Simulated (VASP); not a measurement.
A run of VASP 6.6.1 is set up as follows.

Contents of POSCAR:

```
Hf2S
1.0
    3.3020740992      0.0000000000      0.0000000000
   -1.6510370496      2.8596800551      0.0000000000
    0.0000000000      0.0000000000     11.5733245613
Hf S
4 2
Direct
    0.6666666667      0.3333333333      0.8998639604
    0.3333333333      0.6666666667      0.3998639604
    0.6666666667      0.3333333333      0.6001360396
    0.3333333333      0.6666666667      0.1001360396
    0.0000000000      0.0000000000      0.7500000000
    0.0000000000      0.0000000000      0.2500000000
```

File INCAR.step1:

```
PREC = Accurate ; ENCUT = 520
ISMEAR = 0 ; SIGMA = 0.1
LREAL = False ; LASPH = True
NELM = 80 ; NBANDS = 35
GGA = PE ; ALGO = Normal
EDIFF = 1E-4 ; LWAVE = True
LCHARG = False
```

The input INCAR.step2:

```
PREC = Accurate ; ENCUT = 520
EDIFF = 1E-6 ; ISMEAR = 0
SIGMA = 0.1 ; LREAL = False
LASPH = True ; NELM = 80
ALGO = Normal ; ISIF = 2
LWAVE = False ; LCHARG = False
METAGGA = R2SCAN ; LMIXTAU = True
NBANDS = 35 ; ISTART = 1
```

Contents of KPOINTS:

```
regular mesh
0
Gamma
  12 12 4
```

Potentials or basis: VASP PAW PBE potentials, release 64 (Hf_pv, S).

Run with:

```console
$ cat potpaw_PBE.64/Hf_pv/POTCAR potpaw_PBE.64/S/POTCAR > POTCAR
$ cp INCAR.step1 INCAR
$ mpirun -np 1 vasp_std > vasp.out
$ cp INCAR.step2 INCAR
$ mpirun -np 1 vasp_std > vasp.out
```

(1) What does it give for the largest force?

(2) Estimate the pressure.

(3) Predict the band gap on the k mesh.

Answers

(1) 0.013 eV/Å.

(2) 8.8 GPa.

(3) zero (bands 26 and 27 overlap by 0.96 eV).

Caveat: the cell stands under pressure; the PAW data sets were made with another functional, which shifts forces and pressure a little; spin-orbit coupling is left out, which moves the levels of the heavy elements.

Run time: the r2SCAN single point behind this (6 atoms in its input) took 15 min of wall time on one MPI rank of Intel Xeon Platinum 8259CL (Skylake/Cascade Lake). The host was shared, so the time is rough.
